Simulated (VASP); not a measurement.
# Mg7Ti8O24 (a cell with a defect) in VASP: further runs

Mg7Ti8O24 (a cell with a defect) is run at these levels: PBE; tasks: single point.

Program: VASP 6.6.1. These are calculated values, not measurements. Logs are shortened: lines on timing, memory, paths and dates and some standing lists are left out, and cuts for length are marked.

## Step 1: The cell of the first run

The cell holds a defect, 39 atoms: a = 7.455 Å, b = 7.455 Å, c = 7.455 Å, α = 85.43°, β = 85.43°, γ = 85.43°.

## Step 2: Single point, PBE

Input file INCAR:

```
SYSTEM = Mg7Ti8O24
PREC = Accurate
ENCUT = 520
EDIFF = 1E-6
ISMEAR = -1
SIGMA = 0.05
LREAL = Auto
LASPH = .True.
NELM = 120
ALGO = Normal
ISIF = 2
LWAVE = .False.
LCHARG = .False.
GGA = PE
NBANDS = 152
NELECT = 256.0
GGA_COMPAT = .False.
```

Input file KPOINTS:

```
Automatic mesh
0
Gamma
  1 1 1
  0 0 0
```

Input file POSCAR:

```
Mg7Ti8O24
1.0
   -5.0567000000     -2.9194870000      4.6344670000
    5.0567000000     -2.9194870000      4.6344670000
    0.0000000000      5.8389740000      4.6344670000
Mg Ti O
7 8 24
Direct
    0.6607765930      0.6521741448      0.6635656556
    0.8776964051      0.8511969094      0.3602142356
    0.1416528399      0.1572361254      0.6312072033
    0.8515801484      0.3498893224      0.8593931915
    0.1675209892      0.6324091573      0.1617554152
    0.3597576559      0.8733930307      0.8790015846
    0.6526893012      0.1530749282      0.1700329874
    0.1488740574      0.1448991330      0.1616837154
    0.8662507315      0.8651828414      0.8577530585
    0.6565129896      0.6468228755      0.1483089520
    0.3591463188      0.3375709831      0.8716183880
    0.6587086572      0.1511839869      0.6444061998
    0.3624269842      0.8528258609      0.3677555137
    0.1611652886      0.6258754751      0.6613242803
    0.8620427957      0.3535095626      0.3690527322
    0.5879697347      0.3940290224      0.7568851318
    0.7501563649      0.5990103606      0.4109925333
    0.4102706753      0.7569592272      0.6073862508
    0.4139160014      0.6197419353      0.2498985111
    0.2469329630      0.3990875302      0.6362844622
    0.6392084652      0.2380179655      0.4090703539
    0.0895301209      0.9097092892      0.7625597353
    0.2020035609      0.0571462429      0.4066441267
    0.8980147542      0.2618290995      0.5980929274
    0.9152380352      0.1124417451      0.2458647287
    0.7579733333      0.9137864129      0.6068841626
    0.1135207474      0.7232464579      0.4155235112
    0.0812294574      0.3895135162      0.2687163861
    0.2538196357      0.5848655748      0.9180432331
    0.9019551925      0.7584228493      0.0993928228
    0.9226700621      0.6063966032      0.7491025395
    0.7379066511      0.4144743731      0.0969967359
    0.1031075494      0.2465805654      0.9360908107
    0.5870907759      0.9041948161      0.2632635287
    0.7524714001      0.0847632110      0.9041306851
    0.4081757314      0.2217695772      0.0799313611
    0.4114566603      0.1056247936      0.7378201346
    0.2272589249      0.9082168619      0.1135998890
    0.6199420552      0.7209169994      0.9131434013
```

Potentials or basis: VASP PAW PBE potentials, release 64 (Mg, Ti_sv, O).

Run with:

```
$ cat potpaw_PBE.64/Mg/POTCAR potpaw_PBE.64/Ti_sv/POTCAR potpaw_PBE.64/O/POTCAR > POTCAR
$ mpirun -np 1 vasp_gam > vasp.out
```

OUTCAR:

```text
SYSTEM = Mg7Ti8O24
   PREC = Accurate
   ENCUT = 520
   EDIFF = 1E-6
   ISMEAR = -1
   LREAL = Auto
   LASPH = .True.
   NELM = 120
   ISIF = 2
   GGA = PE
   NELECT = 256.0

 ion  position               nearest neighbor table
   1  0.661  0.652  0.664-  39 1.96  17 2.01  18 2.03  16 2.09  31 2.10  26 2.13   9 2.84   4 2.92
                             2 3.03   6 3.10
   2  0.878  0.851  0.360-  27 1.99  26 2.05  25 2.09  30 2.10  17 2.17  34 2.33  10 2.96   5 2.97
                             7 3.03   1 3.03   8 3.28
   3  0.142  0.157  0.631-  23 1.89  24 1.94  20 2.03  22 2.07  37 2.22  33 2.41  11 2.97   4 2.99
                             6 3.14  15 3.16
   4  0.852  0.350  0.859-  32 1.98  33 2.08  24 2.10  31 2.11  16 2.16  35 2.16  12 2.81   1 2.92
                             3 2.99   7 3.00
   5  0.168  0.632  0.162-  29 1.93  19 1.99  28 2.05  27 2.06  38 2.13  30 2.19  13 2.88   2 2.97
                             6 3.01
   6  0.360  0.873  0.879-  38 1.96  37 2.00  39 2.19  22 2.24  18 2.26  29 2.34   5 3.01  14 3.09
                             1 3.10   3 3.14   8 3.26
   7  0.653  0.153  0.170-  21 1.93  36 2.01  34 2.01  25 2.07  32 2.11  35 2.15  15 2.82   4 3.00
                             2 3.03
   8  0.149  0.145  0.162-  25 1.83  33 1.83  38 1.87  23 1.95  28 2.06  36 2.09  11 2.92   6 3.26
                             2 3.28
   9  0.866  0.865  0.858-  22 1.80  35 1.83  30 1.94  26 2.09  31 2.15  39 2.20   1 2.84
  10  0.657  0.647  0.148-  39 1.83  32 1.85  19 1.92  30 2.06  17 2.13  34 2.17   2 2.96
  11  0.359  0.338  0.872-  36 1.77  16 1.91  29 1.99  20 2.01  37 2.06  33 2.08   8 2.92   3 2.97

  12  0.659  0.151  0.644-  21 1.83  26 1.90  37 1.96  24 2.02  16 2.07  35 2.12   4 2.81  15 2.86

  13  0.362  0.853  0.368-  34 1.85  23 1.89  18 1.92  19 2.01  27 2.15  38 2.21   5 2.88
  14  0.161  0.626  0.661-  20 1.78  31 1.86  27 1.96  29 2.08  18 2.16  22 2.31   6 3.09
  15  0.862  0.354  0.369-  28 1.77  24 1.82  21 1.92  17 1.99  25 2.08  32 2.29   7 2.82  12 2.86
                             3 3.16
  16  0.588  0.394  0.757-  11 1.91  12 2.07   1 2.09   4 2.16
  17  0.750  0.599  0.411-  15 1.99   1 2.01  10 2.13   2 2.17
  18  0.410  0.757  0.607-  13 1.92   1 2.03  14 2.16   6 2.26
  19  0.414  0.620  0.250-  10 1.92   5 1.99  13 2.01
  20  0.247  0.399  0.636-  14 1.78  11 2.01   3 2.03
  21  0.639  0.238  0.409-  12 1.83  15 1.92   7 1.93
  22  0.090  0.910  0.763-   9 1.80   3 2.07   6 2.24  14 2.31
  23  0.202  0.057  0.407-  13 1.89   3 1.89   8 1.95
  24  0.898  0.262  0.598-  15 1.82   3 1.94  12 2.02   4 2.10
  25  0.915  0.112  0.246-   8 1.83   7 2.07  15 2.08   2 2.09
  26  0.758  0.914  0.607-  12 1.90   2 2.05   9 2.09   1 2.13
  27  0.114  0.723  0.416-  14 1.96   2 1.99   5 2.06  13 2.15
  28  0.081  0.390  0.269-  15 1.77   5 2.05   8 2.06
  29  0.254  0.585  0.918-   5 1.93  11 1.99  14 2.08   6 2.34
  30  0.902  0.758  0.099-   9 1.94  10 2.06   2 2.10   5 2.19
  31  0.923  0.606  0.749-  14 1.86   1 2.10   4 2.11   9 2.15
  32  0.738  0.414  0.097-  10 1.85   4 1.98   7 2.11  15 2.29
  33  0.103  0.247  0.936-   8 1.83   4 2.08  11 2.08   3 2.41
  34  0.587  0.904  0.263-  13 1.85   7 2.01  10 2.17   2 2.33
  35  0.752  0.085  0.904-   9 1.83  12 2.12   7 2.15   4 2.16
  36  0.408  0.222  0.080-  11 1.77   7 2.01   8 2.09
  37  0.411  0.106  0.738-  12 1.96   6 2.00  11 2.06   3 2.22
  38  0.227  0.908  0.114-   8 1.87   6 1.96   5 2.13  13 2.21
  39  0.620  0.721  0.913-  10 1.83   1 1.96   6 2.19   9 2.20

  LATTYP: Found a trigonal (rhomboedric) cell.
 ALAT       =     7.4546565050
 COS(alpha) =     0.0797430633

  Lattice vectors:

 A1 = (  -5.0567000000,  -2.9194870000,   4.6344670000)
 A2 = (   5.0567000000,  -2.9194870000,   4.6344670000)
 A3 = (   0.0000000000,   5.8389740000,   4.6344670000)

Analysis of symmetry for initial positions (statically):
=====================================================================
 Subroutine PRICEL returns:
 Original cell was already a primitive cell.

 Routine SETGRP: Setting up the symmetry group for a
 trigonal (rhombohedral) supercell.

 Subroutine GETGRP returns: Found  1 space group operations
 (whereof  1 operations were pure point group operations)
 out of a pool of 12 trial point group operations.

The static configuration has the point symmetry C_1 .

Analysis of symmetry for dynamics (positions and initial velocities):
=====================================================================
 Subroutine PRICEL returns:
 Original cell was already a primitive cell.

 Routine SETGRP: Setting up the symmetry group for a
 trigonal (rhombohedral) supercell.

 Subroutine GETGRP returns: Found  1 space group operations
 (whereof  1 operations were pure point group operations)
 out of a pool of 12 trial point group operations.

The dynamic configuration has the point symmetry C_1 .

 Subroutine INISYM returns: Found  1 space group operations
 (whereof  1 operations are pure point group operations),
 and found     1 'primitive' translations

----------------------------------------------------------------------------------------

                                     Primitive cell

  volume of cell :     410.5110

  direct lattice vectors                    reciprocal lattice vectors
    -5.056700000 -2.919487000  4.634467000    -0.098878715 -0.057087655  0.071924848
     5.056700000 -2.919487000  4.634467000     0.098878715 -0.057087655  0.071924848
     0.000000000  5.838974000  4.634467000     0.000000000  0.114175310  0.071924848

  length of vectors
     7.454656505  7.454656505  7.454656380     0.134941411  0.134941411  0.134941414

  position of ions in fractional coordinates (direct lattice)
     0.660776593  0.652174145  0.663565656
     0.877696405  0.851196909  0.360214236
     0.141652840  0.157236125  0.631207203
     0.851580148  0.349889322  0.859393191
     0.167520989  0.632409157  0.161755415
     0.359757656  0.873393031  0.879001585
[... 31 lines left out ...]
     0.227258925  0.908216862  0.113599889
     0.619942055  0.720916999  0.913143401

  ion indices of the primitive-cell ions
   primitive index   ion index
                 1           1
                 2           2
                 3           3
                 4           4
                 5           5
                 6           6
[... 31 lines left out ...]
                38          38
                39          39

----------------------------------------------------------------------------------------

 KPOINTS: Automatic mesh

Automatic generation of k-mesh.
 Grid dimensions read from file:
 generate k-points for:    1    1    1

 Generating k-lattice:

  Cartesian coordinates                     Fractional coordinates (reciprocal lattice)
    -0.098878715 -0.057087655  0.071924848     1.000000000 -0.000000000  0.000000000
     0.098878715 -0.057087655  0.071924848    -0.000000000  1.000000000  0.000000000
     0.000000000  0.114175310  0.071924848     0.000000000  0.000000000  1.000000000

  Length of vectors
     0.134941411  0.134941411  0.134941414

  Shift w.r.t. Gamma in fractional coordinates (k-lattice)
     0.000000000  0.000000000  0.000000000

 Subroutine IBZKPT returns following result:
 ===========================================

 Found      1 irreducible k-points:

 Following reciprocal coordinates:
            Coordinates               Weight
  0.000000  0.000000  0.000000      1.000000
   k-points           NKPTS =      1   k-points in BZ     NKDIM =      1   number of bands    NBANDS=    152
   number of dos      NEDOS =    301   number of ions     NIONS =     39
   total plane-waves  NPLWV = 175616
   dimension x,y,z NGX =    56 NGY =   56 NGZ =   56
   dimension x,y,z NGXF=   112 NGYF=  112 NGZF=  112
   ions per type =               7   8  24
   NGX,Y,Z   is equivalent  to a cutoff of  12.49, 12.49, 12.49 a.u.
   NGXF,Y,Z  is equivalent  to a cutoff of  24.98, 24.98, 24.98 a.u.
 SYSTEM =  Mg7Ti8O24
   PREC   = accura    normal or accurate (medium, high low for compatibility)
   ISTART =      0    job   : 0-new  1-cont  2-samecut
   ICHARG =      2    charge: 1-file 2-atom 10-const
   ISPIN  =      1    spin polarized calculation?
   LNONCOLLINEAR =      F non collinear calculations
   LSORBIT =      F    spin-orbit coupling
   LASPH  =      T    aspherical Exc in radial PAW
   ENCUT  =  520.0 eV  38.22 Ry    6.18 a.u.  13.86 13.86 13.86*2*pi/ulx,y,z
   NELM   =    120;   NELMIN=  2; NELMDL= -5     # of ELM steps
   EDIFF  = 0.1E-05   stopping-criterion for ELM
   LREAL  =      T    real-space projection
   EDIFFG = 0.1E-04   stopping-criterion for IOM
   NSW    =      0    number of steps for IOM
   IBRION =     -1    ionic relax: 0-MD 1-quasi-New 2-CG
   NFREE  =      0    steps in history (QN), initial steepest desc. (CG)
   ISIF   =      2    stress and relaxation
   ISYM   =      2    0-nonsym 1-usesym 2-fastsym
   POTIM  = 0.5000    time-step for ionic-motion
   TEBEG  =    0.0;   TEEND  =   0.0 temperature during run
   PSTRESS=    0.0 pullay stress
   NELECT =     256.0000    total number of electrons
   NUPDOWN=      -1.0000    fix difference up-down
   EMIN   =  10.00;   EMAX   =-10.00  energy-range for DOS
   EFERMI =   0.00;   METHOD = LEGACY
   ISMEAR =    -1;   SIGMA  =   0.05  broadening in eV -4-tet -1-fermi 0-gaus
   EFERMI_NEDOS =   21; number of points for ismear=-14 and -15
   IALGO  =     38    algorithm
   IMIX   =      4    mixing-type and parameters
     AMIX     =   0.40;   BMIX     =  1.00
     AMIX_MAG =   1.60;   BMIX_MAG =  1.00
  volume/ion in A,a.u.               =      10.53        71.03
  Fermi-wavevector in a.u.,A,eV,Ry     =   1.398663  2.643091 26.616526  1.956259
  Thomas-Fermi vector in A             =   2.521799
   LORBIT       =      0    0 simple, 1 ext, 2 COOP (PROOUT), +10 PAW based schemes
   GGA     = PE    functional components
   LHFCALC =     F    Hartree Fock is set to
   AEXX    =    0.0000 exact exchange contribution
   IVDW    =     0    specifies the selected vdW correction
   LEPSILON=     F    determine dielectric tensor
   LRPA    =     F    only Hartree local field effects (RPA)
 non-spin polarized calculation
  energy-cutoff  :      520.00
  volume of cell :      410.51
 maximum number of plane-waves:      5508
 NGX is ok and might be reduce to    54
   NGX = 27   NGY = 27   NGZ = 27

 number of electron     256.0000002 magnetization

 Free energy of the ion-electron system (eV)
  ---------------------------------------------------
  ext. energy  EPLUGINS =         0.00000000
  ---------------------------------------------------
  free energy    TOTEN  =      -293.62736585 eV

  energy without entropy =     -293.62736585  energy(sigma->0) =     -293.62736585

 E-fermi :   4.8558     XC(G=0): -10.9765

 val. band max:        3.4996739184   @ k =   0.0000   0.0000   0.0000
 cond. band min:       6.5928862113   @ k =   0.0000   0.0000   0.0000
 fundamental gap:      3.0932122929
 Fermi energy:         4.8557682541

 k-point     1 :       0.0000    0.0000    0.0000
  band No.  band energies     occupation
      1     -52.9344      2.00000
      2     -52.7065      2.00000
      3     -52.5163      2.00000
      4     -52.5152      2.00000
      5     -52.4886      2.00000
      6     -52.4606      2.00000
[... 132 lines left out ...]
    139       7.3521      0.00000
    140       7.3804      0.00000
 [bands above 140 left out]

------------------------ aborting loop because EDIFF is reached ----------------------------------------

  FORCE on cell =-STRESS in cart. coord.  units (eV):
  Direction    XX          YY          ZZ          XY          YZ          ZX
  --------------------------------------------------------------------------------------
  -------------------------------------------------------------------------------------
  Total       31.5953296     36.3338707     37.7029429     -0.7009449      2.0832515     -2.1685252
  in kB      123.3129518    141.8069347    147.1502666     -2.7357077      8.1306918     -8.4635053
  external PRESSURE =     137.4233844 kB  Pullay stress =       0.0000000 kB

 VOLUME and BASIS-vectors are now :
 -----------------------------------------------------------------------------
  energy-cutoff  :      520.00
  volume of cell :      410.51
      direct lattice vectors                 reciprocal lattice vectors
    -5.056700000 -2.919487000  4.634467000    -0.098878715 -0.057087655  0.071924848
     5.056700000 -2.919487000  4.634467000     0.098878715 -0.057087655  0.071924848
     0.000000000  5.838974000  4.634467000     0.000000000  0.114175310  0.071924848

 POSITION                                       TOTAL-FORCE (eV/Angst)
 -----------------------------------------------------------------------------------
     -0.04350      0.04140      9.16010         0.092673     -0.307636     -1.268906
     -0.13400     -2.94420      9.68190         0.162124      0.046462     -0.166974
      0.07880      2.81300      4.31050        -1.039378      0.259604      1.016980
     -2.53690      1.51030      9.55100        -0.014198     -0.009187      0.825405
      2.35080     -1.39090      4.45690         0.310660      0.785927     -0.147599
      2.59730      1.53230      9.78870        -0.632471     -0.269211     -0.970751
[... 31 lines left out ...]
      3.44340     -2.65170      5.78880        -0.584145     -0.428234      0.313846
      0.51060      1.41720     10.44610         1.757305     -0.461581      0.634538
 -----------------------------------------------------------------------------------
    total drift:                               -0.022668     -0.003664      0.027307

  FREE ENERGIE OF THE ION-ELECTRON SYSTEM (eV)
  ---------------------------------------------------
  free  energy   TOTEN  =      -293.6273658450 eV

  energy  without entropy=     -293.6273658450  energy(sigma->0) =     -293.62736585
```

Run time: 3.2 min. Hardware: 1 thread of Intel Xeon Platinum 8259CL at 2.50GHz (Skylake/Cascade Lake), shared host; peak memory 0.4 GiB.

What came out:

```yaml
Free_energy: -293.6274 eV
Largest_force: 2.518 eV/Å
```

Forces on the atoms (eV/Å):
```
Mg   0.093 -0.308 -1.269
Mg   0.162  0.046 -0.167
Mg  -1.039  0.260  1.017
Mg  -0.014 -0.009  0.825
Mg   0.311  0.786 -0.148
Mg  -0.632 -0.269 -0.971
Mg   0.181 -0.559 -1.010
Ti  -0.445  0.097  0.434
Ti  -1.215  0.829  0.085
Ti   0.397  1.786 -0.350
Ti   0.962 -1.176  0.305
Ti   1.315  0.739 -1.692
Ti  -0.435  0.926 -0.852
Ti   0.421 -1.086  0.268
Ti   1.979 -1.550  0.150
O   -0.658 -0.117  0.350
O   -1.353 -0.594 -0.608
O    0.745  0.008 -0.685
O   -0.604 -1.092  0.950
O    0.702 -0.434 -0.600
O    0.731  1.915 -0.108
O   -0.310  0.038  0.246
O   -1.324 -0.533  1.264
O   -0.273  1.184  0.955
O    0.434  0.912 -1.269
O    0.127  0.256  0.349
O   -0.320  1.139  0.887
O   -0.400 -0.933  0.435
O   -0.726 -1.136 -0.572
O    0.231 -0.285 -0.349
O   -0.020  0.425 -0.265
O   -0.331  0.639  0.680
O    0.498 -1.145 -0.988
O   -0.124 -0.342  0.347
O    0.442 -0.319  0.442
O   -0.061  1.021  0.585
O   -0.620 -0.229  0.378
O   -0.584 -0.428  0.314
O    1.757 -0.462  0.635
```

Caveat: the k points lie up to 0.85 Å⁻¹ apart; the cell carries a net charge on a neutralising background, which shifts energy and pressure; the cell is charged against a uniform background, so pressure and absolute levels hang on convention.

[end of part 1 of 3]
